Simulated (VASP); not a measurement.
Wanted: the native input for a VASP 6.6.1 run.

```
Task                               : single point
Functional                         : PBE0
Potentials or basis                : VASP PAW PBE potentials, release 64 (Sr_sv)
Cutoff                             : 520 eV
k mesh                             : 4 × 4 × 4
Occupations                        : fermi-dirac, width 0.05 eV
Spin                               : no spin polarisation
Dipole correction                  : no
Grid for exact exchange (PRECFOCK) : Normal
Further INCAR settings             : ALGO = Normal; EDIFF = 1e-06; NBANDS = 11
Share of exact exchange            : 0.25
```

Crystal: Sr.

```
CELL_PARAMETERS angstrom
0.00000 3.02193 3.02193
3.02193 0.00000 3.02193
3.02193 3.02193 0.00000
ATOMIC_POSITIONS crystal
Sr 0.00000 0.00000 0.00000
```

The input as run:

POSCAR

```
Sr
1.0
    0.0000000000      3.0219309284      3.0219309284
    3.0219309284      0.0000000000      3.0219309284
    3.0219309284      3.0219309284      0.0000000000
Sr
1
Direct
    0.0000000000      0.0000000000      0.0000000000
```

INCAR.step1

```
ALGO = Normal
EDIFF = 1E-5
ENCUT = 520
GGA = PE
ISIF = 2
ISMEAR = -1
LASPH = True
LCHARG = False
LREAL = False
LWAVE = True
NBANDS = 11
NELM = 60
PREC = Accurate
SIGMA = 0.05
```

INCAR.step2

```
AEXX = 0.25
ALGO = Normal
EDIFF = 1E-6
ENCUT = 520
GGA = PE
ISIF = 2
ISMEAR = -1
ISTART = 1
LASPH = True
LCHARG = False
LHFCALC = True
LREAL = False
LWAVE = False
NBANDS = 11
NELM = 60
PREC = Accurate
PRECFOCK = Normal
SIGMA = 0.05
```

KPOINTS

```
k-points
0
Gamma
  4 4 4
```

Potentials or basis: VASP PAW PBE potentials, release 64 (Sr_sv).

The run is started by

```sh
$ cat potpaw_PBE.64/Sr_sv/POTCAR > POTCAR
$ cp INCAR.step1 INCAR
$ mpirun -np 1 vasp_std > vasp.out
$ cp INCAR.step2 INCAR
$ mpirun -np 1 vasp_std > vasp.out
```

Results of the run:

```
Pressure               : 0.6 GPa
Band gap on the k mesh : zero (bands 5 and 6 overlap by 0.70 eV)
```

Caveat: the k points lie up to 0.45 Å⁻¹ apart, too coarse for converged energies and pressures of a metal; the PAW data sets were made with another functional, which shifts forces and pressure a little.

Run time: 98 s on 1 thread of Intel(R) Xeon(R) Platinum 8488C (Sapphire Rapids), on a shared host, peak memory 0.18 GiB.
